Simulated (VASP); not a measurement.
A run of VASP 6.6.1:

Contents of INCAR:

```
SYSTEM = HgTe
ALGO     = Normal         ! electronic algorithm
EDIFF    = 1E-6           ! SCF threshold, eV
ENCUT    = 520            ! plane-wave cutoff, eV
GGA      = PE             ! functional
ISIF     = 2              ! what is computed and relaxed
ISMEAR   = 0              ! smearing method
LASPH    = .True.         ! aspherical terms in the spheres
LCHARG   = .False.        ! write CHGCAR
LREAL    = .False.        ! projectors in reciprocal space
LWAVE    = .False.        ! write WAVECAR
NBANDS   = 36             ! bands
NELM     = 80             ! most SCF steps
PREC     = Accurate       ! precision mode
SIGMA    = 0.15           ! smearing width, eV
```

Contents of KPOINTS:

```
k-points
0
Gamma
  16 16 6
  0 0 0
```

Contents of POSCAR:

```
HgTe
1.0
    3.0715781730     -3.0715781730      0.0000000000
    3.0715781730      0.0000000000     -3.0715781730
    6.1431563459      6.1431563459      6.1431563459
Hg Te
3 3
Direct
    0.3333333333      0.3333333333      0.6666666667
    0.6666666667      0.6666666667      0.3333333333
    1.0000000000      0.0000000000      0.0000000000
    0.6666666667      0.6666666667      0.8333333333
    1.0000000000      0.0000000000      0.5000000000
    0.3333333333      0.3333333333      0.1666666667
```

Potentials or basis: VASP PAW PBE potentials, release 64 (Hg, Te).

The run is started by

```console
$ cat potpaw_PBE.64/Hg/POTCAR potpaw_PBE.64/Te/POTCAR > POTCAR
$ mpirun -np 1 vasp_std > vasp.out
```

Hardware: 1 thread of Intel Xeon 8259CL, on a shared host.

Q: How long does it take, and how much memory?

A: It took 13 min on 1 thread of Intel Xeon 8259CL, with other jobs on the host, peak memory 0.85 GiB. Counts: scf iterations 14, k points 162.
